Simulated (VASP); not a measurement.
# Hf3N4 (I-43d) in VASP: further runs

The runs below take Hf3N4 through relaxation of the atoms, with PBE.

Everything below comes from runs of VASP 6.6.1. Logs are shortened: lines on timing, memory, paths and dates and some standing lists are left out, and cuts for length are marked.

### 1 The cell of the first run

Symmetry: I-43d, No. 220, cubic system. The conventional cell has a = 6.866 Å, b = 6.866 Å, c = 6.866 Å, α = 90.00°, β = 90.00°, γ = 90.00°. Hf (site symmetry -4) has 8 N at 2.23 to 2.54 Å within 3.0 Å. N (site symmetry 3) has 6 Hf at 2.23 to 2.54 Å and 5 N at 2.71 to 2.97 Å within 3.0 Å.

### 2 Relaxation of the atoms, PBE (11.56 Å³/atom)

The input, INCAR:

```
  PREC = Accurate
  ENCUT = 520
  EDIFF = 1E-7
  ISMEAR = 0
  SIGMA = 0.02
  LREAL = F
  LASPH = T
  NELM = 120
  ALGO = Normal
  ISIF = 2
  LWAVE = F
  LCHARG = F
  GGA = PE
  IBRION = 2
  NSW = 50
  EDIFFG = -0.01
  GGA_COMPAT = F
  NELMIN = 4
  KPAR = 4
```

The input, KPOINTS:

```
regular mesh
0
Gamma
  6 6 6
```

The input, POSCAR:

```
Hf3N4
1.0
   -3.4331818327      3.4331818327      3.4331818327
    3.4331818327     -3.4331818327      3.4331818327
    3.4331818327      3.4331818327     -3.4331818327
Hf N
6 8
Direct
    0.2500000000      0.6250000000      0.3750000000
    0.3750000000      0.2500000000      0.6250000000
    0.7500000000      0.8750000000      0.1250000000
    0.1250000000      0.7500000000      0.8750000000
    0.6250000000      0.3750000000      0.2500000000
    0.8750000000      0.1250000000      0.7500000000
    0.1257119892      0.1257119892      0.1257119892
    0.8742880108      0.5000000000      0.0000000000
    0.5000000000      0.0000000000      0.3742880108
    0.0000000000      0.8742880108      0.5000000000
    0.3742880108      0.5000000000      0.0000000000
    0.6257119892      0.6257119892      0.6257119892
    0.0000000000      0.3742880108      0.5000000000
    0.5000000000      0.0000000000      0.8742880108
```

Potentials or basis: VASP PAW PBE potentials, release 64 (Hf_pv, N).

Started as:

```
cat potpaw_PBE.64/Hf_pv/POTCAR potpaw_PBE.64/N/POTCAR > POTCAR
mpirun -np 4 vasp_std > vasp.out
```

OUTCAR:

```text
PREC = Accurate
   ENCUT = 520
   EDIFF = 1E-7
   ISMEAR = 0
   LREAL = F
   LASPH = T
   NELM = 120
   ISIF = 2
   GGA = PE
   IBRION = 2
   NSW = 50
   EDIFFG = -0.01
   NELMIN = 4

 ion  position               nearest neighbor table
   1  0.250  0.625  0.375-   9 2.23   8 2.23  12 2.23  13 2.23  11 2.54   7 2.54  10 2.54  14 2.54
                             5 3.21   2 3.21   4 3.21   4 3.21   5 3.21   2 3.21   6 3.21   6 3.21
   2  0.375  0.250  0.625-  10 2.23   9 2.23  11 2.23  12 2.23   7 2.54   8 2.54  13 2.54  14 2.54
                             1 3.21   5 3.21   6 3.21   3 3.21   5 3.21   1 3.21   6 3.21   3 3.21
   3  0.750  0.875  0.125-  11 2.23  10 2.23  14 2.23   7 2.23   9 2.54  12 2.54  13 2.54   8 2.54
                             4 3.21   6 3.21   6 3.21   2 3.21   5 3.21   5 3.21   2 3.21   4 3.21
   4  0.125  0.750  0.875-  14 2.23   8 2.23  13 2.23   7 2.23  11 2.54  12 2.54   9 2.54  10 2.54
                             6 3.21   1 3.21   3 3.21   1 3.21   6 3.21   5 3.21   3 3.21   5 3.21
   5  0.625  0.375  0.250-  12 2.23  13 2.23  14 2.23  11 2.23   9 2.54  10 2.54   8 2.54   7 2.54
                             2 3.21   1 3.21   1 3.21   4 3.21   3 3.21   2 3.21   3 3.21   4 3.21
   6  0.875  0.125  0.750-   7 2.23   8 2.23   9 2.23  10 2.23  11 2.54  13 2.54  14 2.54  12 2.54
                             4 3.21   4 3.21   3 3.21   1 3.21   2 3.21   3 3.21   2 3.21   1 3.21
   7  0.126  0.126  0.126-   4 2.23   6 2.23   3 2.23   2 2.54   1 2.54   5 2.54
   8  0.874  0.500  0.000-   1 2.23   4 2.23   6 2.23   2 2.54   5 2.54   3 2.54
   9  0.500  0.000  0.374-   1 2.23   2 2.23   6 2.23   4 2.54   5 2.54   3 2.54
  10  0.000  0.874  0.500-   2 2.23   3 2.23   6 2.23   4 2.54   5 2.54   1 2.54
  11  0.374  0.500  0.000-   3 2.23   2 2.23   5 2.23   4 2.54   1 2.54   6 2.54
  12  0.626  0.626  0.626-   1 2.23   5 2.23   2 2.23   4 2.54   3 2.54   6 2.54
  13  0.000  0.374  0.500-   1 2.23   4 2.23   5 2.23   2 2.54   3 2.54   6 2.54
  14  0.500  0.000  0.874-   4 2.23   3 2.23   5 2.23   2 2.54   1 2.54   6 2.54

  LATTYP: Found a body centered cubic cell.
 ALAT       =     6.8663636654

  Lattice vectors:

 A1 = (  -3.4331818327,   3.4331818327,   3.4331818327)
 A2 = (   3.4331818327,  -3.4331818327,   3.4331818327)
 A3 = (   3.4331818327,   3.4331818327,  -3.4331818327)

Analysis of symmetry for initial positions (statically):
=====================================================================
 Subroutine PRICEL returns:
 Original cell was already a primitive cell.

 Routine SETGRP: Setting up the symmetry group for a
 body centered cubic supercell.

 Subroutine GETGRP returns: Found 24 space group operations
 (whereof  3 operations were pure point group operations)
 out of a pool of 48 trial point group operations.

The static configuration has the point symmetry C_3 .
 The point group associated with its full space group is T_d .

Analysis of symmetry for dynamics (positions and initial velocities):
=====================================================================
 Subroutine PRICEL returns:
 Original cell was already a primitive cell.

 Routine SETGRP: Setting up the symmetry group for a
 body centered cubic supercell.

 Subroutine GETGRP returns: Found 24 space group operations
 (whereof  3 operations were pure point group operations)
 out of a pool of 48 trial point group operations.

The dynamic configuration has the point symmetry C_3 .
 The point group associated with its full space group is T_d .

 Subroutine INISYM returns: Found 24 space group operations
 (whereof  3 operations are pure point group operations),
 and found     1 'primitive' translations

----------------------------------------------------------------------------------------

                                     Primitive cell

  volume of cell :     161.8641

  direct lattice vectors                    reciprocal lattice vectors
    -3.433181833  3.433181833  3.433181833     0.000000000  0.145637494  0.145637494
     3.433181833 -3.433181833  3.433181833     0.145637494  0.000000000  0.145637494
     3.433181833  3.433181833 -3.433181833     0.145637494  0.145637494  0.000000000

  length of vectors
     5.946445366  5.946445366  5.946445366     0.205962520  0.205962520  0.205962520

  position of ions in fractional coordinates (direct lattice)
     0.250000000  0.625000000  0.375000000
     0.375000000  0.250000000  0.625000000
     0.750000000  0.875000000  0.125000000
     0.125000000  0.750000000  0.875000000
     0.625000000  0.375000000  0.250000000
     0.875000000  0.125000000  0.750000000
     0.125711989  0.125711989  0.125711989
     0.874288011  0.500000000  0.000000000
     0.500000000  0.000000000  0.374288011
     0.000000000  0.874288011  0.500000000
     0.374288011  0.500000000  0.000000000
     0.625711989  0.625711989  0.625711989
     0.000000000  0.374288011  0.500000000
     0.500000000  0.000000000  0.874288011

  ion indices of the primitive-cell ions
   primitive index   ion index
                 1           1
                 2           2
                 3           3
                 4           4
                 5           5
                 6           6
                 7           7
                 8           8
                 9           9
                10          10
                11          11
                12          12
                13          13
                14          14

----------------------------------------------------------------------------------------

 KPOINTS: regular mesh

Automatic generation of k-mesh.
 Grid dimensions read from file:
 generate k-points for:    6    6    6

 Generating k-lattice:

  Cartesian coordinates                     Fractional coordinates (reciprocal lattice)
     0.000000000  0.024272916  0.024272916     0.166666667  0.000000000  0.000000000
     0.024272916  0.000000000  0.024272916     0.000000000  0.166666667  0.000000000
     0.024272916  0.024272916  0.000000000     0.000000000  0.000000000  0.166666667

  Length of vectors
     0.034327087  0.034327087  0.034327087

  Shift w.r.t. Gamma in fractional coordinates (k-lattice)
     0.000000000  0.000000000  0.000000000

 Subroutine IBZKPT returns following result:
 ===========================================

 Found     16 irreducible k-points:

 Following reciprocal coordinates:
            Coordinates               Weight
  0.000000  0.000000  0.000000      1.000000
  0.166667  0.000000  0.000000     12.000000
  0.333333  0.000000  0.000000     12.000000
  0.500000  0.000000  0.000000      6.000000
  0.166667  0.166667  0.000000     24.000000
  0.333333  0.166667  0.000000     48.000000
[... 8 lines left out ...]
  0.500000  0.500000  0.333333     12.000000
  0.500000  0.500000  0.500000      1.000000
   k-points           NKPTS =     16   k-points in BZ     NKDIM =     16   number of bands    NBANDS=     60
   number of dos      NEDOS =    301   number of ions     NIONS =     14
   total plane-waves  NPLWV = 110592
   dimension x,y,z NGX =    48 NGY =   48 NGZ =   48
   dimension x,y,z NGXF=    96 NGYF=   96 NGZF=   96
   ions per type =               6   8
   NGX,Y,Z   is equivalent  to a cutoff of  13.42, 13.42, 13.42 a.u.
   NGXF,Y,Z  is equivalent  to a cutoff of  26.84, 26.84, 26.84 a.u.
 SYSTEM =  unknown system
   PREC   = accura    normal or accurate (medium, high low for compatibility)
   ISTART =      0    job   : 0-new  1-cont  2-samecut
   ICHARG =      2    charge: 1-file 2-atom 10-const
   ISPIN  =      1    spin polarized calculation?
   LNONCOLLINEAR =      F non collinear calculations
   LSORBIT =      F    spin-orbit coupling
   LASPH  =      T    aspherical Exc in radial PAW
   ENCUT  =  520.0 eV  38.22 Ry    6.18 a.u.  11.06 11.06 11.06*2*pi/ulx,y,z
   NELM   =    120;   NELMIN=  4; NELMDL= -5     # of ELM steps
   EDIFF  = 0.1E-06   stopping-criterion for ELM
   LREAL  =      F    real-space projection
   EDIFFG = -.1E-01   stopping-criterion for IOM
   NSW    =     50    number of steps for IOM
   IBRION =      2    ionic relax: 0-MD 1-quasi-New 2-CG
   NFREE  =      1    steps in history (QN), initial steepest desc. (CG)
   ISIF   =      2    stress and relaxation
   ISYM   =      2    0-nonsym 1-usesym 2-fastsym
   POTIM  = 0.5000    time-step for ionic-motion
   TEBEG  =    0.0;   TEEND  =   0.0 temperature during run
   PSTRESS=    0.0 pullay stress
   NELECT =     100.0000    total number of electrons
   NUPDOWN=      -1.0000    fix difference up-down
   EMIN   =  10.00;   EMAX   =-10.00  energy-range for DOS
   EFERMI =   0.00;   METHOD = LEGACY
   ISMEAR =     0;   SIGMA  =   0.02  broadening in eV -4-tet -1-fermi 0-gaus
   EFERMI_NEDOS =   21; number of points for ismear=-14 and -15
   IALGO  =     38    algorithm
   IMIX   =      4    mixing-type and parameters
     AMIX     =   0.40;   BMIX     =  1.00
     AMIX_MAG =   1.60;   BMIX_MAG =  1.00
  volume/ion in A,a.u.               =      11.56        78.02
  Fermi-wavevector in a.u.,A,eV,Ry     =   1.394306  2.634856 26.450931  1.944089
  Thomas-Fermi vector in A             =   2.517868
   LORBIT       =      0    0 simple, 1 ext, 2 COOP (PROOUT), +10 PAW based schemes
   GGA     = PE    functional components
   LHFCALC =     F    Hartree Fock is set to
   AEXX    =    0.0000 exact exchange contribution
   IVDW    =     0    specifies the selected vdW correction
   LEPSILON=     F    determine dielectric tensor
   LRPA    =     F    only Hartree local field effects (RPA)
 conjugate gradient relaxation of ions
 non-spin polarized calculation
 Gauss-broadening in eV      SIGMA  =   0.02
  energy-cutoff  :      520.00
  volume of cell :      161.86
 maximum number of plane-waves:      4394
 NGX is ok and might be reduce to    48

--------------------------------------- Ionic step        1  -------------------------------------------

 number of electron     100.0000013 magnetization

 Free energy of the ion-electron system (eV)
  ---------------------------------------------------
  ext. energy  EPLUGINS =         0.00000000
  ---------------------------------------------------
  free energy    TOTEN  =      -148.15687121 eV

  energy without entropy =     -148.15687121  energy(sigma->0) =     -148.15687121

------------------------ aborting loop because EDIFF is reached ----------------------------------------

  FORCE on cell =-STRESS in cart. coord.  units (eV):
  Direction    XX          YY          ZZ          XY          YZ          ZX
  --------------------------------------------------------------------------------------
  -------------------------------------------------------------------------------------
  Total      -14.5080150    -14.5080150    -14.5080150     -0.0000000      0.0000000     -0.0000000
  in kB     -143.6045403   -143.6045403   -143.6045403     -0.0000000      0.0000000     -0.0000000
  external PRESSURE =    -143.6045403 kB  Pullay stress =       0.0000000 kB
[... 177 lines left out ...]
  energy  without entropy=     -148.1790843559  energy(sigma->0) =     -148.17908436

--------------------------------------- Ionic step        5  -------------------------------------------

 number of electron     100.0000013 magnetization

 Free energy of the ion-electron system (eV)
  ---------------------------------------------------
  ext. energy  EPLUGINS =         0.00000000
  ---------------------------------------------------
  free energy    TOTEN  =      -148.22393716 eV

  energy without entropy =     -148.22393716  energy(sigma->0) =     -148.22393716

 E-fermi :   6.0409     XC(G=0): -12.3558

 val. band max:        5.8481393361   @ k =   0.0000   0.0000   0.0000
 cond. band min:       7.0105398589   @ k =   0.0000   0.0000   0.0000
 fundamental gap:      1.1624005228
 Fermi energy:         6.0409396333

 k-point     1 :       0.0000    0.0000    0.0000
  band No.  band energies     occupation
      1     -24.7869      2.00000
      2     -24.7869      2.00000
      3     -24.7869      2.00000
      4     -24.7341      2.00000
      5     -24.6887      2.00000
      6     -24.6887      2.00000
[... 1038 lines left out ...]
  FREE ENERGIE OF THE ION-ELECTRON SYSTEM (eV)
  ---------------------------------------------------
  free  energy   TOTEN  =      -148.2239371576 eV

  energy  without entropy=     -148.2239371576  energy(sigma->0) =     -148.22393716

 reached required accuracy - stopping structural energy minimisation
```

Run time: 5.8 min. Hardware: 4 MPI ranks of AMD EPYC 7R43 (Zen 3), shared host; peak memory 0.37 GiB.

What came out:

* Free energy: -148.2239 eV
* Energy gained by relaxing: 4.8 meV/atom
* Ionic steps: 5
* Pressure after relaxing: -10.6 GPa
* Largest force after relaxing: 0.007 eV/Å
* Band gap on the k mesh: 1.16 eV

Forces on the atoms (eV/Å):
```
Hf   0.000  0.000  0.000
Hf   0.000  0.000  0.000
Hf   0.000  0.000  0.000
Hf   0.000  0.000  0.000
Hf   0.000  0.000  0.000
Hf   0.000  0.000  0.000
N   -0.004 -0.004 -0.004
N   -0.004  0.004  0.004
N    0.004  0.004 -0.004
N    0.004 -0.004  0.004
N   -0.004  0.004  0.004
N   -0.004 -0.004 -0.004
N    0.004 -0.004  0.004
N    0.004  0.004 -0.004
```

The path:
```csv
step,energy change (eV),largest force (eV/Å),pressure (GPa)
1,0.0000,0.2429,-14.36
2,-0.0210,0.2040,-13.74
3,-0.0610,0.0775,-11.70
4,-0.0222,0.2270,-6.83
5,-0.0671,0.0067,-10.56
```

Final structure:
```
CELL_PARAMETERS angstrom
-3.43318 3.43318 3.43318
3.43318 -3.43318 3.43318
3.43318 3.43318 -3.43318
ATOMIC_POSITIONS crystal
Hf 0.25000 0.62500 0.37500
Hf 0.37500 0.25000 0.62500
Hf 0.75000 0.87500 0.12500
Hf 0.12500 0.75000 0.87500
Hf 0.62500 0.37500 0.25000
Hf 0.87500 0.12500 0.75000
N 0.11482 0.11482 0.11482
N 0.88518 0.50000 0.00000
N 0.50000 0.00000 0.38518
N 0.00000 0.88518 0.50000
N 0.38518 0.50000 0.00000
N 0.61482 0.61482 0.61482
N 0.00000 0.38518 0.50000
N 0.50000 0.00000 0.88518
```

Caveat: spin-orbit coupling is left out, which moves the levels of the heavy elements. A k mesh can miss the band edges.

### 3 Relaxation of the atoms, PBE

This run uses another cell than the first one, of 10.75 Å³/atom.

The input, INCAR:

```
PREC = Accurate
ENCUT = 520
EDIFF = 1E-7
ISMEAR = 0
SIGMA = 0.02
LREAL = F
LASPH = T
NELM = 120
ALGO = Normal
ISIF = 2
LWAVE = F
LCHARG = F
GGA = PE
IBRION = 2
NSW = 60
EDIFFG = -0.01
GGA_COMPAT = F
NELMIN = 4
KPAR = 4
```

KPOINTS is that of step 2.

The input, POSCAR:

```
Hf3N4
1.0
   -3.3505000000      3.3505000000      3.3505000000
    3.3505000000     -3.3505000000      3.3505000000
    3.3505000000      3.3505000000     -3.3505000000
Hf N
6 8
Direct
    0.2500000000      0.6250000000      0.3750000000
    0.3750000000      0.2500000000      0.6250000000
    0.7500000000      0.8750000000      0.1250000000
    0.1250000000      0.7500000000      0.8750000000
    0.6250000000      0.3750000000      0.2500000000
    0.8750000000      0.1250000000      0.7500000000
    0.1260000000      0.1260000000      0.1260000000
    0.8740000000      0.5000000000      0.0000000000
    0.5000000000      0.0000000000      0.3740000000
    0.0000000000      0.8740000000      0.5000000000
    0.3740000000      0.5000000000      0.0000000000
    0.6260000000      0.6260000000      0.6260000000
    0.0000000000      0.3740000000      0.5000000000
    0.5000000000      0.0000000000      0.8740000000
```

Potentials or basis: VASP PAW PBE potentials, release 64 (Hf_pv, N).

Started as:

```
cat potpaw_PBE.64/Hf_pv/POTCAR potpaw_PBE.64/N/POTCAR > POTCAR
mpirun -np 4 vasp_std > vasp.out
```

It took 2.6 min on 4 MPI ranks of Intel Xeon Platinum 8259CL at 2.50GHz (Skylake/Cascade Lake), shared host; peak memory 0.4 GiB.

Results (log left out):

- Free energy: -148.6192 eV
- Energy gained by relaxing: 3.7 meV/atom
- Ionic steps: 4
- Pressure after relaxing: 0.9 GPa
- Band gap on the k mesh: 1.04 eV

Step by step:
```csv
step,energy change (eV),largest force (eV/Å),pressure (GPa)
1,0.0000,0.2666,3.79
2,-0.0237,0.1957,2.98
3,-0.0521,0.0112,0.81
4,-0.0522,0.0000,0.92
```

Final structure:
```
CELL_PARAMETERS angstrom
-3.35050 3.35050 3.35050
3.35050 -3.35050 3.35050
3.35050 3.35050 -3.35050
ATOMIC_POSITIONS crystal
Hf 0.25000 0.62500 0.37500
Hf 0.37500 0.25000 0.62500
Hf 0.75000 0.87500 0.12500
Hf 0.12500 0.75000 0.87500
Hf 0.62500 0.37500 0.25000
Hf 0.87500 0.12500 0.75000
N 0.13451 0.13451 0.13451
N 0.86549 0.50000 0.00000
N 0.50000 0.00000 0.36549
N 0.00000 0.86549 0.50000
N 0.36549 0.50000 0.00000
N 0.63451 0.63451 0.63451
N 0.00000 0.36549 0.50000
N 0.50000 0.00000 0.86549
```

Levels at points of the mesh, in eV from the valence-band top:
| k point | band 48 | band 49 | band 50 | band 51 | band 52 | band 53 |
| --- | --- | --- | --- | --- | --- | --- |
| (0.00, 0.00, 0.00) | 0.00 | 0.00 | 0.00 | 1.04 | 1.04 | 1.73 |
| (0.50, 0.00, 0.00) | -1.66 | -0.83 | -0.83 | 2.50 | 2.50 | 2.67 |
| (0.50, 0.50, 0.50) | -0.53 | -0.53 | -0.53 | 3.67 | 3.67 | 3.67 |

Caveat: spin-orbit coupling is left out, which moves the levels of the heavy elements.
